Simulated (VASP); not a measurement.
# Sb2AsSe2 (C2/m) in VASP: single point with PBE

Aim: the single point of Sb2AsSe2 with PBE.

All numbers are computed with VASP 6.6.1; they aren't measurements. Logs are shortened: lines on timing, memory, paths and dates and some standing lists are left out, and cuts for length are marked.

## (1) The cell of the first run

It takes space group C2/m (No. 12, monoclinic). The conventional cell has a = 11.318 Å, b = 4.086 Å, c = 13.082 Å, α = 90.00°, β = 114.09°, γ = 90.00°. Within 4.4 Å of Sb (site symmetry m) lie 5 Se at 2.65 to 3.83 Å and 5 As at 2.75 to 3.99 Å and 5 Sb at 4.09 to 4.37 Å. Within 3.4 Å of Sb (site symmetry m) lie 5 Se at 2.61 to 2.97 Å. Within 3.3 Å of As (site symmetry m) lie 1 As at 2.47 Å and 2 Sb at 2.75 Å. Within 3.6 Å of Se (site symmetry m) lie 3 Sb at 2.65 to 2.87 Å and 2 As at 3.53 Å. Se (site symmetry m) has 3 Sb at 2.61 to 2.97 Å within 3.4 Å.

## (2) Single point, PBE

INCAR reads:

```
SYSTEM = Sb2AsSe2
ALGO = Normal ; EDIFF = 1E-7
ENCUT = 520 ; GGA = PE
ISIF = 2 ; ISMEAR = -1
LASPH = .TRUE. ; LCHARG = .FALSE.
LREAL = .FALSE. ; LWAVE = .FALSE.
NBANDS = 38 ; NELM = 60
PREC = Accurate ; SIGMA = 0.1
```

KPOINTS reads:

```
k-points
0
G
  6 6 6
  0 0 0
```

POSCAR reads:

```
Sb2AsSe2
1.0
   -0.0000001848      4.0859596562     -0.0000000872
    5.6585218950     -2.0429795740     -0.0874377064
    0.1341198460      2.0429795793    -11.9457619549
Sb As Se
4 2 4
Direct
    0.9518477413      0.7416679284      0.8379724458
    0.0481522587      0.2583320716      0.1620275542
    0.8087320031      0.2185716637      0.6011076575
    0.1912679969      0.7814283363      0.3988923425
    0.3965962730      0.7830310699      0.9898385240
    0.6034037270      0.2169689301      0.0101614760
    0.2111030457      0.1920238763      0.7698177850
    0.7888969543      0.8079761237      0.2301822150
    0.5907694796      0.7610135052      0.5794745461
    0.4092305204      0.2389864948      0.4205254539
```

Potentials or basis: VASP PAW PBE potentials, release 64 (Sb, As, Se).

The run is started by

```bash
cat potpaw_PBE.64/Sb/POTCAR potpaw_PBE.64/As/POTCAR potpaw_PBE.64/Se/POTCAR > POTCAR
mpirun -np 1 vasp_std > vasp.out
```

OUTCAR:

```text
SYSTEM = Sb2AsSe2
   EDIFF = 1E-7
   ENCUT = 520
   GGA = PE
   ISIF = 2
   ISMEAR = -1
   LASPH = .TRUE.
   LREAL = .FALSE.
   NELM = 60
   PREC = Accurate

 ion  position               nearest neighbor table
   1  0.952  0.742  0.838-   7 2.65   5 2.75   5 2.75
   2  0.048  0.258  0.162-   8 2.65   6 2.75   6 2.75
   3  0.809  0.219  0.601-   9 2.61   7 2.87   7 2.87  10 2.97  10 2.97
   4  0.191  0.781  0.399-  10 2.61   8 2.87   8 2.87   9 2.97   9 2.97
   5  0.397  0.783  0.990-   6 2.47   1 2.75   1 2.75
   6  0.603  0.217  0.010-   5 2.47   2 2.75   2 2.75
   7  0.211  0.192  0.770-   1 2.65   3 2.87   3 2.87
   8  0.789  0.808  0.230-   2 2.65   4 2.87   4 2.87
   9  0.591  0.761  0.579-   3 2.61   4 2.97   4 2.97
  10  0.409  0.239  0.421-   4 2.61   3 2.97   3 2.97

  LATTYP: Found a base centered monoclinic cell.
 ALAT       =    11.3183946478
 B/A-ratio  =     0.3610016953
 C/A-ratio  =     1.1558181090
 COS(beta)  =    -0.4082344043

  Lattice vectors:

 A1 = (   5.6585217102,   2.0429800822,  -0.0874377936)
 A2 = (   5.6585218950,  -2.0429795740,  -0.0874377064)
 A3 = (  -5.5244018642,  -0.0000005029, -11.8583241613)

Analysis of symmetry for initial positions (statically):
=====================================================================
 Subroutine PRICEL returns:
 Original cell was already a primitive cell.

 Routine SETGRP: Setting up the symmetry group for a
 base centered monoclinic supercell.

 Subroutine GETGRP returns: Found  4 space group operations
 (whereof  4 operations were pure point group operations)
 out of a pool of  4 trial point group operations.

The static configuration has the point symmetry C_2h.

Analysis of symmetry for dynamics (positions and initial velocities):
=====================================================================
 Subroutine PRICEL returns:
 Original cell was already a primitive cell.

 Routine SETGRP: Setting up the symmetry group for a
 base centered monoclinic supercell.

 Subroutine GETGRP returns: Found  4 space group operations
 (whereof  4 operations were pure point group operations)
 out of a pool of  4 trial point group operations.

The dynamic configuration has the point symmetry C_2h.

 Subroutine INISYM returns: Found  4 space group operations
 (whereof  4 operations are pure point group operations),
 and found     1 'primitive' translations

----------------------------------------------------------------------------------------

                                     Primitive cell

  volume of cell :     276.1440

  direct lattice vectors                    reciprocal lattice vectors
    -0.000000185  4.085959656 -0.000000087     0.089024507  0.244740552  0.042855358
     5.658521895 -2.042979574 -0.087437706     0.176755265  0.000000008  0.001984503
     0.134119846  2.042979579-11.945761955    -0.001293771 -0.000000002 -0.083726223

  length of vectors
     4.085959656  6.016666928 12.119941517     0.263931586  0.176766405  0.083736218

  position of ions in fractional coordinates (direct lattice)
     0.951847741  0.741667928  0.837972446
     0.048152259  0.258332072  0.162027554
     0.808732003  0.218571664  0.601107658
     0.191267997  0.781428336  0.398892342
     0.396596273  0.783031070  0.989838524
     0.603403727  0.216968930  0.010161476
     0.211103046  0.192023876  0.769817785
     0.788896954  0.807976124  0.230182215
     0.590769480  0.761013505  0.579474546
     0.409230520  0.238986495  0.420525454

  ion indices of the primitive-cell ions
   primitive index   ion index
                 1           1
                 2           2
                 3           3
                 4           4
                 5           5
                 6           6
                 7           7
                 8           8
                 9           9
                10          10

----------------------------------------------------------------------------------------

 KPOINTS: k-points

Automatic generation of k-mesh.
 Grid dimensions read from file:
 generate k-points for:    6    6    6

 Generating k-lattice:

  Cartesian coordinates                     Fractional coordinates (reciprocal lattice)
     0.014837418  0.040790092  0.007142560     0.166666667 -0.000000000  0.000000000
     0.029459211  0.000000001  0.000330751     0.000000000  0.166666667 -0.000000000
    -0.000215629 -0.000000000 -0.013954370     0.000000000  0.000000000  0.166666667

  Length of vectors
     0.043988598  0.029461068  0.013956036

  Shift w.r.t. Gamma in fractional coordinates (k-lattice)
     0.000000000  0.000000000  0.000000000

 Subroutine IBZKPT returns following result:
 ===========================================

 Found     68 irreducible k-points:

 Following reciprocal coordinates:
            Coordinates               Weight
  0.000000  0.000000  0.000000      1.000000
  0.166667  0.000000 -0.000000      4.000000
  0.333333  0.000000 -0.000000      4.000000
  0.500000  0.000000  0.000000      2.000000
  0.000000  0.166667 -0.000000      2.000000
  0.166667  0.166667 -0.000000      4.000000
[... 16 lines left out ...]
  0.500000  0.000000  0.166667      4.000000
 -0.333333  0.000000  0.166667      4.000000
 [... further k-points ...]
   k-points           NKPTS =     68   k-points in BZ     NKDIM =     68   number of bands    NBANDS=     38
   number of dos      NEDOS =    301   number of ions     NIONS =     10
   total plane-waves  NPLWV = 129600
   dimension x,y,z NGX =    30 NGY =   48 NGZ =   90
   dimension x,y,z NGXF=    60 NGYF=   96 NGZF=  180
   ions per type =               4   2   4
   NGX,Y,Z   is equivalent  to a cutoff of  12.21, 13.26, 12.35 a.u.
   NGXF,Y,Z  is equivalent  to a cutoff of  24.41, 26.53, 24.69 a.u.
 SYSTEM =  Sb2AsSe2
   PREC   = accura    normal or accurate (medium, high low for compatibility)
   ISTART =      0    job   : 0-new  1-cont  2-samecut
   ICHARG =      2    charge: 1-file 2-atom 10-const
   ISPIN  =      1    spin polarized calculation?
   LNONCOLLINEAR =      F non collinear calculations
   LSORBIT =      F    spin-orbit coupling
   LASPH  =      T    aspherical Exc in radial PAW
   ENCUT  =  520.0 eV  38.22 Ry    6.18 a.u.   7.60 11.19 22.54*2*pi/ulx,y,z
   NELM   =     60;   NELMIN=  2; NELMDL= -5     # of ELM steps
   EDIFF  = 0.1E-06   stopping-criterion for ELM
   LREAL  =      F    real-space projection
   EDIFFG = 0.1E-05   stopping-criterion for IOM
   NSW    =      0    number of steps for IOM
   IBRION =     -1    ionic relax: 0-MD 1-quasi-New 2-CG
   NFREE  =      0    steps in history (QN), initial steepest desc. (CG)
   ISIF   =      2    stress and relaxation
   ISYM   =      2    0-nonsym 1-usesym 2-fastsym
   POTIM  = 0.5000    time-step for ionic-motion
   TEBEG  =    0.0;   TEEND  =   0.0 temperature during run
   PSTRESS=    0.0 pullay stress
   NELECT =      54.0000    total number of electrons
   NUPDOWN=      -1.0000    fix difference up-down
   EMIN   =  10.00;   EMAX   =-10.00  energy-range for DOS
   EFERMI =   0.00;   METHOD = LEGACY
   ISMEAR =    -1;   SIGMA  =   0.10  broadening in eV -4-tet -1-fermi 0-gaus
   EFERMI_NEDOS =   21; number of points for ismear=-14 and -15
   IALGO  =     38    algorithm
   IMIX   =      4    mixing-type and parameters
     AMIX     =   0.40;   BMIX     =  1.00
     AMIX_MAG =   1.60;   BMIX_MAG =  1.00
  volume/ion in A,a.u.               =      27.61       186.35
  Fermi-wavevector in a.u.,A,eV,Ry     =   0.950227  1.795669 12.285138  0.902932
  Thomas-Fermi vector in A             =   2.078584
   LORBIT       =      0    0 simple, 1 ext, 2 COOP (PROOUT), +10 PAW based schemes
   GGA     = PE    functional components
   LHFCALC =     F    Hartree Fock is set to
   AEXX    =    0.0000 exact exchange contribution
   IVDW    =     0    specifies the selected vdW correction
   LEPSILON=     F    determine dielectric tensor
   LRPA    =     F    only Hartree local field effects (RPA)
 non-spin polarized calculation
  energy-cutoff  :      520.00
  volume of cell :      276.14
 maximum number of plane-waves:      7477
   NGX = 15   NGY = 23   NGZ = 45

 number of electron      54.0000003 magnetization

 Free energy of the ion-electron system (eV)
  ---------------------------------------------------
  ext. energy  EPLUGINS =         0.00000000
  ---------------------------------------------------
  free energy    TOTEN  =       -41.53764173 eV

  energy without entropy =      -41.51765369  energy(sigma->0) =      -41.52764771

 E-fermi :   4.8706     XC(G=0):  -9.3175

 val. band max:        4.8606845513   @ k =  -0.0000   0.5000   0.5000
 cond. band min:       4.9842517806   @ k =  -0.0000   0.5000   0.3333
 fundamental gap:      0.1235672293
 Fermi energy:         4.8705572058

 k-point     1 :       0.0000    0.0000    0.0000
  band No.  band energies     occupation
      1      -9.4005      2.00000
      2      -8.6575      2.00000
      3      -8.4466      2.00000
      4      -7.5460      2.00000
      5      -7.3070      2.00000
      6      -5.7153      2.00000
[... 30 lines left out ...]
     37       8.5442      0.00000
     38       8.6378      0.00000

 k-point     2 :       0.1667    0.0000   -0.0000
  band No.  band energies     occupation
      1      -9.2223      2.00000
      2      -8.5598      2.00000
      3      -8.2895      2.00000
      4      -7.5723      2.00000
      5      -7.2222      2.00000
      6      -5.5476      2.00000
[... 30 lines left out ...]
     37       8.2241      0.00000
     38       8.5533      0.00000
[... 859 lines left out ...]
     37       8.0714      0.00000
     38       8.2344      0.00000

 k-point    24 :      -0.3333    0.0000    0.1667
  band No.  band energies     occupation
      1      -8.7362      2.00000
      2      -8.3294      2.00000
      3      -7.9730      2.00000
      4      -7.7116      2.00000
      5      -6.9931      2.00000
      6      -5.0663      2.00000
[... 30 lines left out ...]
     37       8.0703      0.00000
     38       8.4217      0.00000

 [... further k-points ...]

------------------------ aborting loop because EDIFF is reached ----------------------------------------

  FORCE on cell =-STRESS in cart. coord.  units (eV):
  Direction    XX          YY          ZZ          XY          YZ          ZX
  --------------------------------------------------------------------------------------
  -------------------------------------------------------------------------------------
  Total        0.2501891      0.0455458      0.0695240      0.0000000     -0.0000000     -0.0244240
  in kB        1.4515883      0.2642551      0.4033756      0.0000001     -0.0000000     -0.1417073
  external PRESSURE =       0.7064064 kB  Pullay stress =       0.0000000 kB

 VOLUME and BASIS-vectors are now :
 -----------------------------------------------------------------------------
  energy-cutoff  :      520.00
  volume of cell :      276.14
      direct lattice vectors                 reciprocal lattice vectors
    -0.000000185  4.085959656 -0.000000087     0.089024507  0.244740552  0.042855358
     5.658521895 -2.042979574 -0.087437706     0.176755265  0.000000008  0.001984503
     0.134119846  2.042979579-11.945761955    -0.001293771 -0.000000002 -0.083726223

 POSITION                                       TOTAL-FORCE (eV/Angst)
 -----------------------------------------------------------------------------------
      4.30913      4.08596    -10.07507        -0.029449     -0.000000      0.033656
      1.48351      0.00000     -1.95813         0.029449      0.000000     -0.033656
      1.31741      4.08596     -7.19980         0.030719      0.000000      0.004837
      4.47523      0.00000     -4.83340        -0.030719     -0.000000     -0.004837
      4.56356      2.04298    -11.89284        -0.032941     -0.000000     -0.031930
      1.22909      2.04298     -0.14036         0.032941      0.000000      0.031930
      1.18982      2.04298     -9.21285         0.015152      0.000000     -0.000986
      4.60282      2.04298     -2.82035        -0.015152     -0.000000      0.000986
      4.38393      2.04298     -6.98881        -0.030092     -0.000000      0.003538
      1.40871      2.04298     -5.04439         0.030092      0.000000     -0.003538
 -----------------------------------------------------------------------------------
    total drift:                               -0.000000      0.000000     -0.000000

  FREE ENERGIE OF THE ION-ELECTRON SYSTEM (eV)
  ---------------------------------------------------
  free  energy   TOTEN  =       -41.5376417316 eV

  energy  without entropy=      -41.5176536888  energy(sigma->0) =      -41.52764771
```

Wall time 16 min (1 thread of Intel Xeon 8259CL, shared host); peak memory 0.77 GiB.

What came out:

- Free energy: -41.5376 eV
- Pressure: 0.1 GPa
- Largest force: 0.046 eV/Å
- Band gap on the k mesh: zero (bands 27 and 28 overlap by 0.05 eV)

Forces in eV/Å, atoms in the order of the input:
```
Sb  -0.029  0.000  0.034
Sb   0.029  0.000 -0.034
Sb   0.031  0.000  0.005
Sb  -0.031  0.000 -0.005
As  -0.033  0.000 -0.032
As   0.033  0.000  0.032
Se   0.015  0.000 -0.001
Se  -0.015  0.000  0.001
Se  -0.030  0.000  0.004
Se   0.030  0.000 -0.004
```

Levels at points of the mesh, in eV from the Fermi level:
| k point | band 24 | band 25 | band 26 | band 27 | band 28 | band 29 | band 30 | band 31 |
| --- | --- | --- | --- | --- | --- | --- | --- | --- |
| (0.00, 0.00, 0.00) | -1.47 | -1.35 | -0.51 | -0.39 | 0.70 | 1.02 | 1.74 | 1.95 |
| (0.50, 0.00, 0.00) | -1.60 | -1.48 | -1.36 | -0.85 | 1.40 | 1.45 | 1.88 | 1.99 |
| (0.00, 0.50, 0.00) | -1.08 | -1.04 | -0.92 | -0.39 | -0.06 | 0.93 | 1.02 | 1.40 |
| (0.50, 0.50, 0.00) | -1.52 | -1.45 | -1.19 | -0.93 | 1.39 | 1.58 | 1.67 | 1.79 |
| (0.00, 0.00, 0.50) | -1.37 | -1.36 | -0.84 | -0.45 | 1.24 | 1.34 | 1.59 | 1.74 |
| (0.00, 0.50, 0.50) | -1.19 | -0.86 | -0.33 | -0.01 | 0.23 | 0.41 | 0.47 | 0.87 |

Caveat: spin-orbit coupling is left out, which moves the levels of the heavy elements.

The gap in the log of VASP goes by the Fermi energy; the results here count the filled bands.